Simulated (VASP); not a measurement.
Runs of VASP 6.6.1 on MgRuO. The structure is that of space group P-6m2 (No. 187), or close to it. The cells are those of the table. 

```tsv
task	cell	k mesh	gap on the mesh (eV)	pressure (GPa)	moment (μB)
relaxation of cell and atoms	relaxed from a = 4.238, b = 4.238, c = 2.590 Å, angles 90.0, 90.0, 120.0°, 3 atoms	6 × 6 × 6	none	-0.3	0.44
single point	a = 4.247, b = 4.247, c = 2.597 Å, angles 90.0, 90.0, 120.0°, 3 atoms	12 × 12 × 18	none	-0.1	(b)
single point	a = 4.240, b = 4.240, c = 2.612 Å, angles 90.0, 90.0, 120.0°, 3 atoms	6 × 6 × 6	none	(a)	0.44
single point	a = 3.709, b = 3.709, c = 4.022 Å, angles 90.0, 90.0, 120.0°, 3 atoms	6 × 6 × 4	none	16.2	2.13
single point	a = 4.238, b = 4.238, c = 2.590 Å, angles 90.0, 90.0, 120.0°, 3 atoms	6 × 6 × 4	none	-0.1	0.13
```

Alike in all rows: level PBE; potentials or basis VASP PAW PBE potentials, release 64 (Mg, Ru_pv, O); spin collinear, ferromagnetic start; cutoff (eV) 600; smearing gaussian 0.1 eV.

Task: Fill in the values left out.

Result: (a) -0.2; (b) 0.02.

Caveats: some runs use coarse meshes.

A k mesh can miss the band edges, and the runs leave out spin-orbit coupling on Ru.

A gap of «none» marks levels without a gap at the run's occupations.

Wall times with 3 atoms in the input: PBE single point (4 runs), 45 s to 4.4 min each; PBE cell relaxation, 72 s. They ran on one MPI rank of Intel Xeon 6975P-C. Launch command: `mpirun -np 1 vasp_std > vasp.out`. Each time covers all that its run computed. The hosts were shared with other jobs.
